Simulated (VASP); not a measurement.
# CrO2 (P4_2/mnm) in VASP: single point with PBE

Aim: the single point of CrO2 with PBE.

All numbers are computed with VASP 6.6.1; they aren't measurements. Logs are shortened: lines on timing, memory, paths and dates and some standing lists are left out, and cuts for length are marked.

## Step 1: The cell of the first run

Symmetry: P4_2/mnm, No. 136, tetragonal system. The conventional cell has a = 4.444 Å, b = 4.444 Å, c = 2.922 Å, α = 90.00°, β = 90.00°, γ = 90.00°. Cr (site symmetry mmm) has 6 O at 1.91 Å within 2.5 Å. O (site symmetry m2m) has 3 Cr at 1.91 Å and 1 O at 2.47 Å within 2.5 Å.

## Step 2: Single point, PBE

INCAR

```
PREC = Accurate ; ENCUT = 520
EDIFF = 1E-6 ; ISMEAR = 0
SIGMA = 0.05 ; LREAL = F
LASPH = T ; NELM = 60
ALGO = Normal ; ISIF = 2
LWAVE = F ; LCHARG = T
GGA = PE ; LELF = T
LVHAR = T ; NBANDS = 33
```

KPOINTS

```
regular mesh
0
Gamma
  6 6 10
```

POSCAR

```
CrO2
1.0
    4.4439090576      0.0000000000      0.0000000000
    0.0000000000      4.4439090576      0.0000000000
    0.0000000000      0.0000000000      2.9217460561
Cr O
2 4
Direct
    0.0000000000      0.0000000000      0.0000000000
    0.5000000000      0.5000000000      0.5000000000
    0.3036626104      0.3036626104      0.0000000000
    0.1963373896      0.8036626104      0.5000000000
    0.6963373896      0.6963373896      0.0000000000
    0.8036626104      0.1963373896      0.5000000000
```

Potentials or basis: VASP PAW PBE potentials, release 64 (Cr_pv, O).

Launch:

```
$ cat potpaw_PBE.64/Cr_pv/POTCAR potpaw_PBE.64/O/POTCAR > POTCAR
$ mpirun -np 1 vasp_std > vasp.out
```

OUTCAR:

```text
PREC = Accurate
   ENCUT = 520
   EDIFF = 1E-6
   ISMEAR = 0
   LREAL = F
   LASPH = T
   NELM = 60
   ISIF = 2
   GGA = PE

 ion  position               nearest neighbor table
   1  0.000  0.000  0.000-   3 1.91   5 1.91   4 1.91   6 1.91   4 1.91   6 1.91
   2  0.500  0.500  0.500-   4 1.91   6 1.91   5 1.91   3 1.91   3 1.91   5 1.91
   3  0.304  0.304  0.000-   1 1.91   2 1.91   2 1.91
   4  0.196  0.804  0.500-   2 1.91   1 1.91   1 1.91
   5  0.696  0.696  0.000-   1 1.91   2 1.91   2 1.91
   6  0.804  0.196  0.500-   2 1.91   1 1.91   1 1.91

  LATTYP: Found a simple tetragonal cell.
 ALAT       =     4.4439090576
 C/A-ratio  =     0.6574720630

  Lattice vectors:

 A1 = (   4.4439090576,   0.0000000000,   0.0000000000)
 A2 = (   0.0000000000,   4.4439090576,   0.0000000000)
 A3 = (   0.0000000000,   0.0000000000,   2.9217460561)

Analysis of symmetry for initial positions (statically):
=====================================================================
 Subroutine PRICEL returns:
 Original cell was already a primitive cell.

 Routine SETGRP: Setting up the symmetry group for a
 simple tetragonal supercell.

 Subroutine GETGRP returns: Found 16 space group operations
 (whereof  8 operations were pure point group operations)
 out of a pool of 16 trial point group operations.

The static configuration has the point symmetry D_2h.
 The point group associated with its full space group is D_4h.

Analysis of symmetry for dynamics (positions and initial velocities):
=====================================================================
 Subroutine PRICEL returns:
 Original cell was already a primitive cell.

 Routine SETGRP: Setting up the symmetry group for a
 simple tetragonal supercell.

 Subroutine GETGRP returns: Found 16 space group operations
 (whereof  8 operations were pure point group operations)
 out of a pool of 16 trial point group operations.

The dynamic configuration has the point symmetry D_2h.
 The point group associated with its full space group is D_4h.

 Subroutine INISYM returns: Found 16 space group operations
 (whereof  8 operations are pure point group operations),
 and found     1 'primitive' translations

----------------------------------------------------------------------------------------

                                     Primitive cell

  volume of cell :      57.6996

  direct lattice vectors                    reciprocal lattice vectors
     4.443909058  0.000000000  0.000000000     0.225027107  0.000000000  0.000000000
     0.000000000  4.443909058  0.000000000     0.000000000  0.225027107  0.000000000
     0.000000000  0.000000000  2.921746056     0.000000000  0.000000000  0.342261093

  length of vectors
     4.443909058  4.443909058  2.921746056     0.225027107  0.225027107  0.342261093

  position of ions in fractional coordinates (direct lattice)
     0.000000000  0.000000000  0.000000000
     0.500000000  0.500000000  0.500000000
     0.303662610  0.303662610  0.000000000
     0.196337390  0.803662610  0.500000000
     0.696337390  0.696337390  0.000000000
     0.803662610  0.196337390  0.500000000

  ion indices of the primitive-cell ions
   primitive index   ion index
                 1           1
                 2           2
                 3           3
                 4           4
                 5           5
                 6           6

----------------------------------------------------------------------------------------

 KPOINTS: regular mesh

Automatic generation of k-mesh.
 Grid dimensions read from file:
 generate k-points for:    6    6   10

 Generating k-lattice:

  Cartesian coordinates                     Fractional coordinates (reciprocal lattice)
     0.037504518  0.000000000  0.000000000     0.166666667  0.000000000  0.000000000
     0.000000000  0.037504518  0.000000000     0.000000000  0.166666667  0.000000000
     0.000000000  0.000000000  0.034226109     0.000000000  0.000000000  0.100000000

  Length of vectors
     0.037504518  0.037504518  0.034226109

  Shift w.r.t. Gamma in fractional coordinates (k-lattice)
     0.000000000  0.000000000  0.000000000

 Subroutine IBZKPT returns following result:
 ===========================================

 Found     60 irreducible k-points:

 Following reciprocal coordinates:
            Coordinates               Weight
  0.000000  0.000000  0.000000      1.000000
  0.166667  0.000000  0.000000      4.000000
  0.333333  0.000000  0.000000      4.000000
  0.500000  0.000000  0.000000      2.000000
  0.166667  0.166667  0.000000      4.000000
  0.333333  0.166667  0.000000      8.000000
[... 16 lines left out ...]
  0.333333  0.000000  0.200000      8.000000
  0.500000  0.000000  0.200000      4.000000
 [... further k-points ...]
   k-points           NKPTS =     60   k-points in BZ     NKDIM =     60   number of bands    NBANDS=     33
   number of dos      NEDOS =    301   number of ions     NIONS =      6
   total plane-waves  NPLWV =  31104
   dimension x,y,z NGX =    36 NGY =   36 NGZ =   24
   dimension x,y,z NGXF=    72 NGYF=   72 NGZF=   48
   ions per type =               2   4
   NGX,Y,Z   is equivalent  to a cutoff of  13.47, 13.47, 13.66 a.u.
   NGXF,Y,Z  is equivalent  to a cutoff of  26.94, 26.94, 27.31 a.u.
 SYSTEM =  unknown system
   PREC   = accura    normal or accurate (medium, high low for compatibility)
   ISTART =      0    job   : 0-new  1-cont  2-samecut
   ICHARG =      2    charge: 1-file 2-atom 10-const
   ISPIN  =      1    spin polarized calculation?
   LNONCOLLINEAR =      F non collinear calculations
   LSORBIT =      F    spin-orbit coupling
   LASPH  =      T    aspherical Exc in radial PAW
   ENCUT  =  520.0 eV  38.22 Ry    6.18 a.u.   8.26  8.26  5.43*2*pi/ulx,y,z
   NELM   =     60;   NELMIN=  2; NELMDL= -5     # of ELM steps
   EDIFF  = 0.1E-05   stopping-criterion for ELM
   LREAL  =      F    real-space projection
   EDIFFG = 0.1E-04   stopping-criterion for IOM
   NSW    =      0    number of steps for IOM
   IBRION =     -1    ionic relax: 0-MD 1-quasi-New 2-CG
   NFREE  =      0    steps in history (QN), initial steepest desc. (CG)
   ISIF   =      2    stress and relaxation
   ISYM   =      2    0-nonsym 1-usesym 2-fastsym
   POTIM  = 0.5000    time-step for ionic-motion
   TEBEG  =    0.0;   TEEND  =   0.0 temperature during run
   PSTRESS=    0.0 pullay stress
   NELECT =      48.0000    total number of electrons
   NUPDOWN=      -1.0000    fix difference up-down
   EMIN   =  10.00;   EMAX   =-10.00  energy-range for DOS
   EFERMI =   0.00;   METHOD = LEGACY
   ISMEAR =     0;   SIGMA  =   0.05  broadening in eV -4-tet -1-fermi 0-gaus
   EFERMI_NEDOS =   21; number of points for ismear=-14 and -15
   IALGO  =     38    algorithm
   IMIX   =      4    mixing-type and parameters
     AMIX     =   0.40;   BMIX     =  1.00
     AMIX_MAG =   1.60;   BMIX_MAG =  1.00
  volume/ion in A,a.u.               =       9.62        64.90
  Fermi-wavevector in a.u.,A,eV,Ry     =   1.539682  2.909577 32.254244  2.370620
  Thomas-Fermi vector in A             =   2.645875
   LORBIT       =      0    0 simple, 1 ext, 2 COOP (PROOUT), +10 PAW based schemes
   GGA     = PE    functional components
   LHFCALC =     F    Hartree Fock is set to
   AEXX    =    0.0000 exact exchange contribution
   IVDW    =     0    specifies the selected vdW correction
   LEPSILON=     F    determine dielectric tensor
   LRPA    =     F    only Hartree local field effects (RPA)
 non-spin polarized calculation
 Gauss-broadening in eV      SIGMA  =   0.05
  energy-cutoff  :      520.00
  volume of cell :       57.70
 maximum number of plane-waves:      1576
 NGX is ok and might be reduce to    36
   NGX = 17   NGY = 17   NGZ = 11

 number of electron      48.0000004 magnetization

 Free energy of the ion-electron system (eV)
  ---------------------------------------------------
  ext. energy  EPLUGINS =         0.00000000
  ---------------------------------------------------
  free energy    TOTEN  =       -49.06595791 eV

  energy without entropy =      -49.05697127  energy(sigma->0) =      -49.06146459

 E-fermi :   5.7933     XC(G=0): -11.8744

 val. band max:        5.7927756839   @ k =   0.1667   0.1667   0.4000
 cond. band min:       5.7946319344   @ k =   0.3333   0.1667   0.1000
 fundamental gap:      0.0018562505
 Fermi energy:         5.7932951529

 k-point     1 :       0.0000    0.0000    0.0000
  band No.  band energies     occupation
      1     -38.4004      2.00000
      2     -38.3864      2.00000
      3     -38.3336      2.00000
      4     -38.3336      2.00000
      5     -38.2808      2.00000
      6     -38.2808      2.00000
[... 25 lines left out ...]
     32      10.5662      0.00000
     33      11.6151      0.00000

 k-point     2 :       0.1667    0.0000    0.0000
  band No.  band energies     occupation
      1     -38.3994      2.00000
      2     -38.3873      2.00000
      3     -38.3306      2.00000
      4     -38.3304      2.00000
      5     -38.2842      2.00000
      6     -38.2840      2.00000
[... 25 lines left out ...]
     32      10.4104      0.00000
     33      11.6160      0.00000

 k-point     3 :       0.3333    0.0000    0.0000
  band No.  band energies     occupation
      1     -38.3969      2.00000
      2     -38.3899      2.00000
      3     -38.3227      2.00000
      4     -38.3221      2.00000
      5     -38.2929      2.00000
      6     -38.2924      2.00000
[... 25 lines left out ...]
     32       9.9414      0.00000
     33      11.6172      0.00000

 k-point     4 :       0.5000    0.0000    0.0000
  band No.  band energies     occupation
      1     -38.3934      2.00000
      2     -38.3934      2.00000
      3     -38.3155      2.00000
      4     -38.3155      2.00000
      5     -38.2997      2.00000
      6     -38.2997      2.00000
[... 673 lines left out ...]
     32      10.0571      0.00000
     33      11.6176      0.00000

 k-point    23 :       0.3333    0.0000    0.2000
  band No.  band energies     occupation
      1     -38.4545      2.00000
      2     -38.4490      2.00000
      3     -38.3112      2.00000
      4     -38.3112      2.00000
      5     -38.2884      2.00000
      6     -38.2884      2.00000
[... 25 lines left out ...]
     32       9.9731      0.00000
     33      11.6178      0.00000

 k-point    24 :       0.5000    0.0000    0.2000
  band No.  band energies     occupation
      1     -38.4520      2.00000
      2     -38.4520      2.00000
      3     -38.3050      2.00000
      4     -38.3050      2.00000
      5     -38.2946      2.00000
      6     -38.2946      2.00000
[... 25 lines left out ...]
     32       9.5879      0.00000
     33      11.6182      0.00000

 [... further k-points ...]

------------------------ aborting loop because EDIFF is reached ----------------------------------------

  FORCE on cell =-STRESS in cart. coord.  units (eV):
  Direction    XX          YY          ZZ          XY          YZ          ZX
  --------------------------------------------------------------------------------------
  -------------------------------------------------------------------------------------
  Total        0.0515537      0.0515537     -7.2759710     -0.0000000      0.0000000      0.0000000
  in kB        1.4315216      1.4315216   -202.0359959     -0.0000000      0.0000000      0.0000000
  external PRESSURE =     -66.3909842 kB  Pullay stress =       0.0000000 kB

 VOLUME and BASIS-vectors are now :
 -----------------------------------------------------------------------------
  energy-cutoff  :      520.00
  volume of cell :       57.70
      direct lattice vectors                 reciprocal lattice vectors
     4.443909058  0.000000000  0.000000000     0.225027107  0.000000000  0.000000000
     0.000000000  4.443909058  0.000000000     0.000000000  0.225027107  0.000000000
     0.000000000  0.000000000  2.921746056     0.000000000  0.000000000  0.342261093

 POSITION                                       TOTAL-FORCE (eV/Angst)
 -----------------------------------------------------------------------------------
      0.00000      0.00000      0.00000        -0.000000     -0.000000      0.000000
      2.22195      2.22195      1.46087        -0.000000     -0.000000      0.000000
      1.34945      1.34945      0.00000        -0.389847     -0.389847     -0.000000
      0.87251      3.57140      1.46087         0.389847     -0.389847     -0.000000
      3.09446      3.09446      0.00000         0.389847      0.389847      0.000000
      3.57140      0.87251      1.46087        -0.389847      0.389847      0.000000
 -----------------------------------------------------------------------------------
    total drift:                                0.000000      0.000000     -0.000000

  FREE ENERGIE OF THE ION-ELECTRON SYSTEM (eV)
  ---------------------------------------------------
  free  energy   TOTEN  =       -49.0659579129 eV

  energy  without entropy=      -49.0569712749  energy(sigma->0) =      -49.06146459
```

Run time: 2.4 min. Hardware: 1 thread of Intel Xeon 8259CL, shared host; peak memory 0.23 GiB.

What came out:

| Item | Value |
| --- | --- |
| Free energy | -49.0660 eV |
| Pressure | -6.6 GPa |
| Largest force | 0.551 eV/Å |
| Band gap on the k mesh | zero (bands 24 and 25 overlap by 0.58 eV) |

Forces in eV/Å, atoms in the order of the input:
```
Cr   0.000  0.000  0.000
Cr   0.000  0.000  0.000
O   -0.390 -0.390  0.000
O    0.390 -0.390  0.000
O    0.390  0.390  0.000
O   -0.390  0.390  0.000
```

Stress tensor (GPa, compression positive):
```
  0.14   0.00   0.00
  0.00   0.14   0.00
  0.00   0.00 -20.20
```

Levels at points of the mesh, in eV from the Fermi level:
```
           k point  band 22  band 23  band 24  band 25  band 26  band 27
(0.00, 0.00, 0.00)    -1.25    -0.75    -0.47    -0.39    -0.39    -0.32
(0.50, 0.00, 0.00)    -2.03    -0.09    -0.09     0.23     0.23     0.87
(0.50, 0.50, 0.00)    -2.48    -0.70    -0.70    -0.37    -0.37     1.24
(0.00, 0.00, 0.50)    -2.99     0.09     0.09     0.45     0.45     1.13
(0.50, 0.00, 0.50)    -2.33    -0.69    -0.69     0.10     0.10     1.31
(0.50, 0.50, 0.50)    -2.05     0.12     0.12     0.14     0.14     0.56
```

Caveat: the cell stands under tension; the run has no spin polarisation; semilocal functionals often make such compounds metallic where correlation or magnetic order opens a gap, which also shifts bond lengths.
